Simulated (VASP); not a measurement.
# SiRu4 in VASP: relaxation of the atoms with PBE

Aim: the relaxation of the atoms of SiRu4 with PBE.

All numbers are computed with VASP 6.6.1; they aren't measurements. Logs are shortened: lines on timing, memory, paths and dates and some standing lists are left out, and cuts for length are marked.

## 1. The cell of the first run

The cell holds a slab with vacuum, 5 atoms: a = 2.720 Å, b = 2.720 Å, c = 21.866 Å, α = 90.00°, β = 90.00°, γ = 120.00°.

## 2. Relaxation of the atoms, PBE

The input, INCAR:

```
  PREC = Accurate
  ENCUT = 520
  EDIFF = 1E-6
  ISMEAR = 0
  SIGMA = 0.1
  LREAL = F
  LASPH = T
  NELM = 80
  ALGO = Normal
  ISIF = 2
  LWAVE = F
  LCHARG = F
  LDIPOL = T
  IDIPOL = 3
  DIPOL = 0.5 0.5 0.375
  GGA = PE
  IBRION = 2
  NSW = 36
  EDIFFG = -0.025
```

The input, KPOINTS:

```
Automatic mesh
0
Gamma
  12 12 1
```

The input, POSCAR:

```
SiRu4
1.0
    2.7197977464      0.0000000000      0.0000000000
   -1.3598988732      2.3554139415      0.0000000000
    0.0000000000      0.0000000000     21.8663388848
Ru Si
4 1
Selective dynamics
Direct
    0.6666666667      0.3333333333      0.1829295714  F F F
    0.3333333333      0.6666666667      0.2811778375  F F F
    0.6666666667      0.3333333333      0.3790816284  F F F
    0.3333333333      0.6666666667      0.4740774823  F F F
    1.0000000000      1.0000000000      0.5581790032  F F T
```

Potentials or basis: VASP PAW PBE potentials, release 64 (Ru_pv, Si).

The run is started by

```sh
$ cat potpaw_PBE.64/Ru_pv/POTCAR potpaw_PBE.64/Si/POTCAR > POTCAR
$ mpirun -np 1 vasp_std > vasp.out
```

OUTCAR:

```text
PREC = Accurate
   ENCUT = 520
   EDIFF = 1E-6
   ISMEAR = 0
   LREAL = F
   LASPH = T
   NELM = 80
   ISIF = 2
   GGA = PE
   IBRION = 2
   NSW = 36
   EDIFFG = -0.025

 ion  position               nearest neighbor table
   1  0.667  0.333  0.183-   2 2.66   2 2.66   2 2.66
   2  0.333  0.667  0.281-   3 2.65   3 2.65   3 2.65   1 2.66   1 2.66   1 2.66
   3  0.667  0.333  0.379-   4 2.60   4 2.60   4 2.60   2 2.65   2 2.65   2 2.65
   4  0.333  0.667  0.474-   5 2.42   5 2.42   5 2.42   3 2.60   3 2.60   3 2.60
   5  0.000  0.000  0.558-   4 2.42   4 2.42   4 2.42

  LATTYP: Found a hexagonal cell.
 ALAT       =     2.7197977464
 C/A-ratio  =     8.0396929933

  Lattice vectors:

 A1 = (   2.7197977464,   0.0000000000,   0.0000000000)
 A2 = (  -1.3598988732,   2.3554139415,   0.0000000000)
 A3 = (   0.0000000000,   0.0000000000,  21.8663388848)

Analysis of symmetry for initial positions (statically):
=====================================================================
 Subroutine PRICEL returns:
 Original cell was already a primitive cell.

 Routine SETGRP: Setting up the symmetry group for a
 hexagonal supercell.

 Subroutine GETGRP returns: Found  6 space group operations
 (whereof  6 operations were pure point group operations)
 out of a pool of 24 trial point group operations.

The static configuration has the point symmetry C_3v.

Analysis of symmetry for dynamics (positions and initial velocities):
=====================================================================
 Subroutine PRICEL returns:
 Original cell was already a primitive cell.

 Routine SETGRP: Setting up the symmetry group for a
 hexagonal supercell.

 Subroutine GETGRP returns: Found  6 space group operations
 (whereof  6 operations were pure point group operations)
 out of a pool of 24 trial point group operations.

The dynamic configuration has the point symmetry C_3v.

Analysis of constrained symmetry for selective dynamics:
=====================================================================
 Subroutine PRICEL returns:
 Original cell was already a primitive cell.

 Routine SETGRP: Setting up the symmetry group for a
 hexagonal supercell.

 Subroutine GETGRP returns: Found  6 space group operations
 (whereof  6 operations were pure point group operations)
 out of a pool of 24 trial point group operations.

[... 122 lines left out ...]
  Fermi-wavevector in a.u.,A,eV,Ry     =   1.234048  2.332012 20.719954  1.522874
  Thomas-Fermi vector in A             =   2.368753
   LORBIT       =      0    0 simple, 1 ext, 2 COOP (PROOUT), +10 PAW based schemes
   GGA     = PE    functional components
   LHFCALC =     F    Hartree Fock is set to
   AEXX    =    0.0000 exact exchange contribution
   IVDW    =     0    specifies the selected vdW correction
   LEPSILON=     F    determine dielectric tensor
   LRPA    =     F    only Hartree local field effects (RPA)
 conjugate gradient relaxation of ions
 non-spin polarized calculation
 Gauss-broadening in eV      SIGMA  =   0.10
  energy-cutoff  :      520.00
  volume of cell :      140.08
 maximum number of plane-waves:      3813
   NGX = 11   NGY = 11   NGZ = 81

--------------------------------------- Ionic step        1  -------------------------------------------

 number of electron      60.0000020 magnetization

 Free energy of the ion-electron system (eV)
  ---------------------------------------------------
  ext. energy  EPLUGINS =         0.00000000
  ---------------------------------------------------
  free energy    TOTEN  =       -40.69209000 eV

  energy without entropy =      -40.66949536  energy(sigma->0) =      -40.68079268

------------------------ aborting loop because EDIFF is reached ----------------------------------------

 vacuum level on the upper side and lower side of the slab       (xc-potential included)         0.055        -0.365

  FORCE on cell =-STRESS in cart. coord.  units (eV):
  Direction    XX          YY          ZZ          XY          YZ          ZX
  --------------------------------------------------------------------------------------
  -------------------------------------------------------------------------------------
  Total        0.7961026      0.7961026      4.2723126     -0.0000000      0.0000000      0.0000000
  in kB        9.1054143      9.1054143     48.8645252     -0.0000000      0.0000000      0.0000000
  external PRESSURE =      22.3584513 kB  Pullay stress =       0.0000000 kB
[... 98 lines left out ...]
  FREE ENERGIE OF THE ION-ELECTRON SYSTEM (eV)
  ---------------------------------------------------
  free  energy   TOTEN  =       -40.8778231817 eV

  energy  without entropy=      -40.8545913032  energy(sigma->0) =      -40.86620724

 dipolmoment           0.000000      0.000000     -0.001287 electrons x Angstroem

--------------------------------------- Ionic step        4  -------------------------------------------

 number of electron      60.0000020 magnetization

 dipolmoment           0.000000      0.000000      0.001817 electrons x Angstroem

 Free energy of the ion-electron system (eV)
  ---------------------------------------------------
  ext. energy  EPLUGINS =         0.00000000
  ---------------------------------------------------
  free energy    TOTEN  =       -40.87792949 eV

  energy without entropy =      -40.85466684  energy(sigma->0) =      -40.86629816

 E-fermi :   3.4309     XC(G=0):  -7.4821

 val. band max:        3.4200599546   @ k =   0.1667   0.1667   0.0000
 cond. band min:       3.4478440281   @ k =   0.2500   0.0833   0.0000
 fundamental gap:      0.0277840734
 Fermi energy:         3.4309136504

 k-point     1 :       0.0000    0.0000    0.0000
  band No.  band energies     occupation
      1     -40.1396      2.00000
      2     -39.7481      2.00000
      3     -39.3560      2.00000
      4     -39.3560      2.00000
      5     -39.2583      2.00000
      6     -39.2583      2.00000
[... 730 lines left out ...]
     35       4.6483      0.00000
     36       8.2452      0.00000

------------------------ aborting loop because EDIFF is reached ----------------------------------------

 vacuum level on the upper side and lower side of the slab       (xc-potential included)        -0.305        -0.334

  FORCE on cell =-STRESS in cart. coord.  units (eV):
  Direction    XX          YY          ZZ          XY          YZ          ZX
  --------------------------------------------------------------------------------------
  -------------------------------------------------------------------------------------
  Total       -0.9935941     -0.9935941     -0.1185115      0.0000000      0.0000000      0.0000000
  in kB      -11.3642212    -11.3642212     -1.3554736      0.0000000      0.0000000      0.0000000
  external PRESSURE =      -8.0279720 kB  Pullay stress =       0.0000000 kB
[... 20 lines left out ...]
  FREE ENERGIE OF THE ION-ELECTRON SYSTEM (eV)
  ---------------------------------------------------
  free  energy   TOTEN  =       -40.8779294886 eV

  energy  without entropy=      -40.8546668398  energy(sigma->0) =      -40.86629816

 reached required accuracy - stopping structural energy minimisation

 vacuum level on the upper side and lower side of the slab         8.225         8.193
```

OSZICAR:

```text
N       E                     dE             d eps       ncg     rms          rms(c)
DAV:   1     0.601898769724E+03    0.60190E+03   -0.37456E+04  1704   0.160E+03
DAV:   2    -0.222321498082E+02   -0.62413E+03   -0.60811E+03  1492   0.461E+02
DAV:   3    -0.430923563930E+02   -0.20860E+02   -0.19799E+02  1756   0.784E+01
[... 62 lines left out ...]
DAV:   4    -0.408779371633E+02    0.54471E-04   -0.29165E-04  1676   0.139E-01    0.336E-02
DAV:   5    -0.408779378468E+02   -0.68343E-06   -0.50230E-05  1528   0.643E-02    0.281E-02
DAV:   6    -0.408779302439E+02    0.76028E-05   -0.59602E-05  1664   0.683E-02    0.152E-02
DAV:   7    -0.408779317796E+02   -0.15357E-05   -0.37244E-05  1544   0.459E-02    0.942E-03
DAV:   8    -0.408779289009E+02    0.28787E-05   -0.13635E-05  1376   0.203E-02    0.143E-03
DAV:   9    -0.408779294886E+02   -0.58772E-06   -0.36820E-07   748   0.344E-03
   4 F= -.40877929E+02 E0= -.40866298E+02  d E =-.185839E+00
```

Wall time 11 min (1 thread of Intel Xeon (Emerald Rapids), shared host); peak memory 0.29 GiB.

What came out:

```yaml
Free_energy: -40.8779 eV
Energy_gained_by_relaxing: 37.2 meV/atom
Ionic_steps: 4
Band_gap_on_the_k_mesh: zero (bands 30 and 31 overlap by 2.18 eV)
```

The path:
```csv
step,energy change (eV),largest force on free atoms (eV/Å),pressure (GPa)
1,0.0000,1.9180,2.24
2,-0.1332,0.9769,0.68
3,-0.1857,0.0374,-0.75
4,-0.1858,0.0069,-0.80
```

Final structure:
```cif
data_structure
_symmetry_space_group_name_H-M 'P 1'
_symmetry_Int_Tables_number 1
_cell_length_a 2.7198
_cell_length_b 2.7198
_cell_length_c 21.8663
_cell_angle_alpha 90.000
_cell_angle_beta 90.000
_cell_angle_gamma 120.000
_cell_volume 140.08
loop_
_atom_site_label
_atom_site_type_symbol
_atom_site_fract_x
_atom_site_fract_y
_atom_site_fract_z
_atom_site_occupancy
Ru1 Ru 0.66667 0.33333 0.18293 1
Ru2 Ru 0.33333 0.66667 0.28118 1
Ru3 Ru 0.66667 0.33333 0.37908 1
Ru4 Ru 0.33333 0.66667 0.47408 1
Si1 Si 0.00000 0.00000 0.56755 1
```

The gap in the log of VASP goes by the Fermi energy; the results here count the filled bands.